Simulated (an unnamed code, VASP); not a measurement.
**Two plane-wave programs on Fe**

INCAR

```
SYSTEM = Fe
PREC     = Accurate       ! precision mode
ENCUT    = 510            ! plane-wave cutoff, eV
EDIFF    = 1E-8           ! SCF threshold, eV
ISMEAR   = -1             ! smearing method
SIGMA    = 0.08           ! smearing width, eV
LREAL    = .FALSE.        ! projectors in reciprocal space
LASPH    = .TRUE.         ! aspherical terms in the spheres
NELM     = 120            ! most SCF steps
ALGO     = Normal         ! electronic algorithm
ISIF     = 2              ! what is computed and relaxed
LWAVE    = .FALSE.        ! write WAVECAR
LCHARG   = .FALSE.        ! write CHGCAR
GGA      = PE             ! functional
LEFG     = .TRUE.       
NBANDS   = 23             ! bands
GGA_COMPAT= .FALSE.
```

Contents of KPOINTS:

```
regular mesh
0
G
  17 17 10
  0 0 0
```

POSCAR

```
Fe
1.0
    2.4828407370      0.0000000000      0.0000000000
   -1.2414203685      2.1502031518      0.0000000000
    0.0000000000      0.0000000000      3.8419344700
Fe
2
Direct
    0.3333333333      0.6666666667      0.2500000000
    0.6666666667      0.3333333333      0.7500000000
```

Input for the unnamed code:

```yaml
crystal:
  lattice:
    - [2.482840737, 0.0, 0.0]
    - [-1.2414203685, 2.1502031518, 0.0]
    - [0.0, 0.0, 3.84193447]
  atoms:
    - { symbol: Fe, position: [0.3333333333, 0.6666666667, 0.25] }
    - { symbol: Fe, position: [0.6666666667, 0.3333333333, 0.75] }
kpoints:
  mp_grid: { grid: [17, 17, 10] }
scf:
  occupations: { method: fermi_dirac, width: 0.08 }
hamiltonian:
  xc: pbe
  pseudopotentials: { kind: paw }
output:
  forces: true
  stress: true
  eigenvalues: true
  efg: { contact_densities: true }
```

Change from the starting cell: equal xx and yy strain of +2 %, PAW files.

Alike in both runs: task electric field gradients; functional PBE; k mesh 17 × 17 × 10; occupations fermi-dirac, width 0.08 eV; no spin polarisation.

|  | VASP | unnamed code |
| --- | --- | --- |
| version | VASP 6.6.1 | unnamed code |
| potentials or method | VASP PAW PBE potentials, release 64 (Fe_sv) | PAW with the unnamed code's default frozen-core files, scalar-relativistic |
| plane-wave cutoff (eV) | 510 | 420 |
| valence electrons in the cell | 32 | 32 |

|  | VASP | unnamed code | unnamed code less VASP |
| --- | --- | --- | --- |
| size of Vzz on the site where it differs most (V/Å²) | 8.2 | 6.5 | -1.72 |

The functional is the same, so the differences come from potentials, cutoffs and numerics.

How long it took:

|  | unnamed code | VASP |
| --- | --- | --- |
| wall time | 4.6 s | not given |
| run on | 1 thread | 1 core |
| processor | Intel Xeon Platinum 8488C (Sapphire Rapids) | Intel Xeon Platinum 8259CL (Skylake/Cascade Lake) |
| launch command | `dft run input.yaml --threads 1 --pin off --max-ram 3072MiB --backend cpu --events-out ev --progress --plain --runs-dir out` | `mpirun -np 1 vasp_std > vasp.out` |

Each run was timed once on a host shared with other jobs, which can slow it. A run may also have computed things that aren't shown. The unnamed code was a development build.
